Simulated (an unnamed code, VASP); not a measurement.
# I in VASP and in the unnamed code

File INCAR:

```
ALGO = Normal ; EDIFF = 1E-6
ENCUT = 500 ; GGA = PE
GGA_COMPAT = F ; ISIF = 2
ISMEAR = -1 ; LASPH = T
LCHARG = F ; LREAL = F
LWAVE = F ; NBANDS = 14
NELM = 120 ; PREC = Accurate
SIGMA = 0.1
```

KPOINTS

```
k-points
0
Gamma
  10 10 10
```

The input POSCAR:

```
I
1.0
    0.0000000000      3.0182263843      3.0182263843
    3.0182263843      0.0000000000      3.0182263843
    3.0182263843      3.0182263843      0.0000000000
I
2
Direct
   -0.1250000000     -0.1250000000     -0.1250000000
    0.1250000000      0.1250000000      0.1250000000
```

Input for the unnamed code:

```yaml
crystal:
  lattice:
    - [0.0, 3.0182263843, 3.0182263843]
    - [3.0182263843, 0.0, 3.0182263843]
    - [3.0182263843, 3.0182263843, 0.0]
  atoms:
    - { symbol: I, position: [-0.125, -0.125, -0.125] }
    - { symbol: I, position: [0.125, 0.125, 0.125] }
kpoints:
  mp_grid: { grid: [10, 10, 10] }
scf:
  occupations: { method: fermi_dirac, width: 0.1 }
hamiltonian:
  xc: pbe
  pseudopotentials: { kind: paw, source: dft }
output:
  forces: true
  stress: true
  eigenvalues: true
```

Change from the starting cell: volume scaled by 0.45, PAW files, source dft.

Alike in both runs: task single point; functional PBE; k mesh 10 × 10 × 10; occupations fermi-dirac, width 0.1 eV; no spin polarisation.

|  | VASP | unnamed code |
| --- | --- | --- |
| version | VASP 6.6.1 | unnamed code |
| potentials or method | VASP PAW PBE potentials, release 64 (I) | scalar-relativistic |
| plane-wave cutoff (eV) | 500 | 520 |
| valence electrons in the cell | 14 | 34 |

|  | VASP | unnamed code | unnamed code less VASP |
| --- | --- | --- | --- |
| pressure (GPa) | 52.7 | 52.8 | +0.09 |

Both programs put the cell under a high pressure, so it lies far from rest at this level. VASP's potentials hold 14 valence electrons a cell and the unnamed code's 34, so a difference there can come from the potentials and not from the codes.

Neither program's run includes spin-orbit coupling.

Time and hardware:

- unnamed code: 4.3 s of wall time on 1 thread of an Arm Neoverse V1, started by `dft run input.yaml --threads 1 --pin off --max-ram 2048MiB --backend cpu --events-out ev --progress --plain --runs-dir out`.

Each run was timed once on a shared host, so it is rough. A run may also have computed things that aren't shown. The unnamed code was a development build. These times show the scale of the cost.
